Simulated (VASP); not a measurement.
# Sb in VASP: single point with revPBE+D3(BJ)

Aim: the single point of Sb with revPBE+D3(BJ).

Everything below comes from runs of VASP 6.6.1. Logs are shortened: lines on timing, memory, paths and dates and some standing lists are left out, and cuts for length are marked.

## 1. The cell of the first run

The cell holds a sheet with vacuum, 2 atoms: a = 4.059 Å, b = 4.059 Å, c = 27.100 Å, α = 90.00°, β = 90.00°, γ = 120.00°.

## 2. Single point, revPBE+D3(BJ)

Input file INCAR:

```
SYSTEM = Sb
PREC     = Accurate       ! precision mode
ENCUT    = 400            ! plane-wave cutoff, eV
EDIFF    = 1E-6           ! SCF threshold, eV
ISMEAR   = 0              ! smearing method
SIGMA    = 0.03           ! smearing width, eV
LREAL    = .False.        ! projectors in reciprocal space
LASPH    = .True.         ! aspherical terms in the spheres
NELM     = 120            ! most SCF steps
ALGO     = Normal         ! electronic algorithm
ISIF     = 2              ! what is computed and relaxed
LWAVE    = .False.        ! write WAVECAR
LCHARG   = .False.        ! write CHGCAR
LDIPOL   = .True.       
IDIPOL   = 3            
DIPOL    = 0.5 0.5 0.289
GGA      = RE             ! functional
IVDW     = 12             ! dispersion correction
NBANDS   = 22             ! bands
GGA_COMPAT= .False.      
NELMDL   = -8
```

Input file KPOINTS:

```
Automatic mesh
0
Gamma
  12 12 1
  0 0 0
```

Input file POSCAR:

```
Sb
1.0
    4.0587741943      0.0000000000      0.0000000000
   -2.0293870972      3.5150015605      0.0000000000
    0.0000000000      0.0000000000     27.1000000030
Sb
2
Direct
    0.3333333333      0.6666666667      0.2580857499
    0.6666666667      0.3333333333      0.3194050250
```

Potentials or basis: VASP PAW PBE potentials, release 64 (Sb_d_GW).

Started as:

```bash
cat potpaw_PBE.64/Sb_d_GW/POTCAR > POTCAR
mpirun -np 1 vasp_std > vasp.out
```

OUTCAR:

```text
SYSTEM = Sb
   PREC = Accurate
   ENCUT = 400
   EDIFF = 1E-6
   ISMEAR = 0
   LREAL = .False.
   LASPH = .True.
   NELM = 120
   ISIF = 2
   GGA = RE
   IVDW = 12
   NELMDL = -8
 IVDW          = 12

 ion  position               nearest neighbor table
   1  0.333  0.667  0.258-   2 2.87   2 2.87   2 2.87
   2  0.667  0.333  0.319-   1 2.87   1 2.87   1 2.87

  LATTYP: Found a hexagonal cell.
 ALAT       =     4.0587741943
 C/A-ratio  =     6.6768927528

  Lattice vectors:

 A1 = (   4.0587741943,   0.0000000000,   0.0000000000)
 A2 = (  -2.0293870972,   3.5150015605,   0.0000000000)
 A3 = (   0.0000000000,   0.0000000000,  27.1000000030)

Analysis of symmetry for initial positions (statically):
=====================================================================
 Subroutine PRICEL returns:
 Original cell was already a primitive cell.

 Routine SETGRP: Setting up the symmetry group for a
 hexagonal supercell.

 Subroutine GETGRP returns: Found 12 space group operations
 (whereof  6 operations were pure point group operations)
 out of a pool of 24 trial point group operations.

The static configuration has the point symmetry C_3v.
 The point group associated with its full space group is D_3d.

Analysis of symmetry for dynamics (positions and initial velocities):
=====================================================================
 Subroutine PRICEL returns:
 Original cell was already a primitive cell.

 Routine SETGRP: Setting up the symmetry group for a
 hexagonal supercell.

 Subroutine GETGRP returns: Found 12 space group operations
 (whereof  6 operations were pure point group operations)
 out of a pool of 24 trial point group operations.

The dynamic configuration has the point symmetry C_3v.
 The point group associated with its full space group is D_3d.

 Subroutine INISYM returns: Found 12 space group operations
 (whereof  6 operations are pure point group operations),
 and found     1 'primitive' translations

----------------------------------------------------------------------------------------

                                     Primitive cell

  volume of cell :     386.6248

  direct lattice vectors                    reciprocal lattice vectors
     4.058774194  0.000000000  0.000000000     0.246379806  0.142247448  0.000000000
    -2.029387097  3.515001561  0.000000000     0.000000000  0.284494895  0.000000000
     0.000000000  0.000000000 27.100000003     0.000000000  0.000000000  0.036900369

  length of vectors
     4.058774194  4.058774194 27.100000003     0.284494895  0.284494895  0.036900369

  position of ions in fractional coordinates (direct lattice)
     0.333333333  0.666666667  0.258085750
     0.666666667  0.333333333  0.319405025

  ion indices of the primitive-cell ions
   primitive index   ion index
                 1           1
                 2           2

----------------------------------------------------------------------------------------

 KPOINTS: Automatic mesh

Automatic generation of k-mesh.
 Grid dimensions read from file:
 generate k-points for:   12   12    1

 Generating k-lattice:

  Cartesian coordinates                     Fractional coordinates (reciprocal lattice)
     0.020531651  0.011853954  0.000000000     0.083333333  0.000000000  0.000000000
     0.000000000  0.023707908  0.000000000     0.000000000  0.083333333  0.000000000
     0.000000000  0.000000000  0.036900369     0.000000000  0.000000000  1.000000000

  Length of vectors
     0.023707908  0.023707908  0.036900369

  Shift w.r.t. Gamma in fractional coordinates (k-lattice)
     0.000000000  0.000000000  0.000000000

 Subroutine IBZKPT returns following result:
 ===========================================

 Found     19 irreducible k-points:

 Following reciprocal coordinates:
            Coordinates               Weight
  0.000000  0.000000  0.000000      1.000000
  0.083333  0.000000  0.000000      6.000000
  0.166667 -0.000000  0.000000      6.000000
  0.250000  0.000000  0.000000      6.000000
  0.333333  0.000000  0.000000      6.000000
  0.416667 -0.000000  0.000000      6.000000
[... 11 lines left out ...]
  0.333333  0.250000  0.000000     12.000000
  0.333333  0.333333  0.000000      2.000000
   k-points           NKPTS =     19   k-points in BZ     NKDIM =     19   number of bands    NBANDS=     22
   number of dos      NEDOS =    301   number of ions     NIONS =      2
   total plane-waves  NPLWV = 141120
   dimension x,y,z NGX =    28 NGY =   28 NGZ =  180
   dimension x,y,z NGXF=    56 NGYF=   56 NGZF=  360
   ions per type =               2
   NGX,Y,Z   is equivalent  to a cutoff of  11.47, 11.47, 11.04 a.u.
   NGXF,Y,Z  is equivalent  to a cutoff of  22.94, 22.94, 22.08 a.u.
 SYSTEM =  Sb
   PREC   = accura    normal or accurate (medium, high low for compatibility)
   ISTART =      0    job   : 0-new  1-cont  2-samecut
   ICHARG =      2    charge: 1-file 2-atom 10-const
   ISPIN  =      1    spin polarized calculation?
   LNONCOLLINEAR =      F non collinear calculations
   LSORBIT =      F    spin-orbit coupling
   LASPH  =      T    aspherical Exc in radial PAW
   ENCUT  =  400.0 eV  29.40 Ry    5.42 a.u.   6.62  6.62 44.19*2*pi/ulx,y,z
   NELM   =    120;   NELMIN=  2; NELMDL= -8     # of ELM steps
   EDIFF  = 0.1E-05   stopping-criterion for ELM
   LREAL  =      F    real-space projection
   EDIFFG = 0.1E-04   stopping-criterion for IOM
   NSW    =      0    number of steps for IOM
   IBRION =     -1    ionic relax: 0-MD 1-quasi-New 2-CG
   NFREE  =      0    steps in history (QN), initial steepest desc. (CG)
   ISIF   =      2    stress and relaxation
   ISYM   =      2    0-nonsym 1-usesym 2-fastsym
   POTIM  = 0.5000    time-step for ionic-motion
   TEBEG  =    0.0;   TEEND  =   0.0 temperature during run
   PSTRESS=    0.0 pullay stress
   NELECT =      30.0000    total number of electrons
   NUPDOWN=      -1.0000    fix difference up-down
   EMIN   =  10.00;   EMAX   =-10.00  energy-range for DOS
   EFERMI =   0.00;   METHOD = LEGACY
   ISMEAR =     0;   SIGMA  =   0.03  broadening in eV -4-tet -1-fermi 0-gaus
   EFERMI_NEDOS =   21; number of points for ismear=-14 and -15
   IALGO  =     38    algorithm
   IMIX   =      4    mixing-type and parameters
     AMIX     =   0.40;   BMIX     =  1.00
     AMIX_MAG =   1.60;   BMIX_MAG =  1.00
  volume/ion in A,a.u.               =     193.31      1304.54
  Fermi-wavevector in a.u.,A,eV,Ry     =   0.698262  1.319525  6.633798  0.487570
  Thomas-Fermi vector in A             =   1.781818
   LORBIT       =      0    0 simple, 1 ext, 2 COOP (PROOUT), +10 PAW based schemes
   GGA     = RE    functional components
   LHFCALC =     F    Hartree Fock is set to
   AEXX    =    0.0000 exact exchange contribution
   IVDW    =    12    specifies the selected vdW correction
   LEPSILON=     F    determine dielectric tensor
   LRPA    =     F    only Hartree local field effects (RPA)
 non-spin polarized calculation
 Gauss-broadening in eV      SIGMA  =   0.03
  energy-cutoff  :      400.00
  volume of cell :      386.62
 maximum number of plane-waves:      7097
 NGX is ok and might be reduce to    28

 dipolmoment           0.000000      0.000000      0.000002 electrons x Angstroem

 number of electron      29.9999967 magnetization

 dipolmoment           0.000000      0.000000     -0.000001 electrons x Angstroem

 Free energy of the ion-electron system (eV)
  ---------------------------------------------------
  ext. energy  EPLUGINS =         0.00000000
  ---------------------------------------------------
  free energy    TOTEN  =        -7.66213161 eV

  energy without entropy =       -7.66213161  energy(sigma->0) =       -7.66213161

 E-fermi :  -2.8606     XC(G=0):  -2.0970

 val. band max:       -3.0779170709   @ k =   0.0000   0.0000   0.0000
 cond. band min:      -1.9047801574   @ k =   0.3333   0.0000   0.0000
 fundamental gap:      1.1731369135
 Fermi energy:        -2.8605766127

 k-point     1 :       0.0000    0.0000    0.0000
  band No.  band energies     occupation
      1     -31.8161      2.00000
      2     -31.8161      2.00000
      3     -31.7421      2.00000
      4     -31.7421      2.00000
      5     -31.6968      2.00000
      6     -31.6316      2.00000
[... 14 lines left out ...]
     21       1.5783      0.00000
     22       1.8331      0.00000

 k-point     2 :       0.0833    0.0000    0.0000
  band No.  band energies     occupation
      1     -31.8155      2.00000
      2     -31.8124      2.00000
      3     -31.7417      2.00000
      4     -31.7398      2.00000
      5     -31.6957      2.00000
      6     -31.6332      2.00000
[... 14 lines left out ...]
     21       1.6630      0.00000
     22       1.9214      0.00000

 k-point     3 :       0.1667   -0.0000    0.0000
  band No.  band energies     occupation
      1     -31.8140      2.00000
      2     -31.8018      2.00000
      3     -31.7404      2.00000
      4     -31.7331      2.00000
      5     -31.6921      2.00000
      6     -31.6379      2.00000
[... 14 lines left out ...]
     21       1.9105      0.00000
     22       2.1731      0.00000
[... 351 lines left out ...]
 k-point    18 :       0.3333    0.2500    0.0000
  band No.  band energies     occupation
      1     -31.8076      2.00000
      2     -31.7287      2.00000
      3     -31.7134      2.00000
      4     -31.6954      2.00000
      5     -31.6880      2.00000
      6     -31.6613      2.00000
[... 14 lines left out ...]
     21       3.8427      0.00000
     22       4.3567      0.00000

 k-point    19 :       0.3333    0.3333    0.0000
  band No.  band energies     occupation
      1     -31.8075      2.00000
      2     -31.7121      2.00000
      3     -31.7121      2.00000
      4     -31.7117      2.00000
      5     -31.6733      2.00000
      6     -31.6733      2.00000
[... 14 lines left out ...]
     21       4.3015      0.00000
     22       4.8307      0.00000

------------------------ aborting loop because EDIFF is reached ----------------------------------------

 vacuum level on the upper side and lower side of the slab       (xc-potential included)        -0.013        -0.013

 Edisp (eV)   -0.92195

 E8    (eV) :    -0.6876

  FORCE on cell =-STRESS in cart. coord.  units (eV):
  Direction    XX          YY          ZZ          XY          YZ          ZX
  --------------------------------------------------------------------------------------
  -------------------------------------------------------------------------------------
  Total      -0.14010    -0.14010    -0.13442     0.00000    -0.00000    -0.00000
  in kB      -0.58056    -0.58056    -0.55703     0.00000    -0.00000    -0.00000
  external pressure =       -0.57 kB  Pullay stress =        0.00 kB

 VOLUME and BASIS-vectors are now :
 -----------------------------------------------------------------------------
  energy-cutoff  :      400.00
  volume of cell :      386.62
      direct lattice vectors                 reciprocal lattice vectors
     4.058774194  0.000000000  0.000000000     0.246379806  0.142247448  0.000000000
    -2.029387097  3.515001561  0.000000000     0.000000000  0.284494895  0.000000000
     0.000000000  0.000000000 27.100000003     0.000000000  0.000000000  0.036900369

 POSITION                                       TOTAL-FORCE (eV/Angst)
 -----------------------------------------------------------------------------------
     -0.00000      2.34333      6.99412         0.000000      0.000000      0.000820
      2.02939      1.17167      8.65588        -0.000000     -0.000000     -0.000820
 -----------------------------------------------------------------------------------
    total drift:                               -0.000000     -0.000000      0.000100

  FREE ENERGIE OF THE ION-ELECTRON SYSTEM (eV)
  ---------------------------------------------------
  free  energy   TOTEN  =        -8.5840863811 eV

  energy  without entropy=       -8.5840863811  energy(sigma->0) =       -8.58408638

 vacuum level on the upper side and lower side of the slab         1.460         1.460
```

Run time: 4 min. Hardware: 1 thread of AMD EPYC 7R43 (Zen 3), shared host; peak memory 0.38 GiB.

Results:

```
Free energy                : -8.5841 eV
Band gap on the k mesh     : 1.17 eV (least direct gap 1.72 eV)
Dispersion energy per atom : -0.461 eV
```

Caveat: the PAW data sets were made with another functional, which shifts forces and pressure a little; spin-orbit coupling is left out, which moves the levels of the heavy elements.
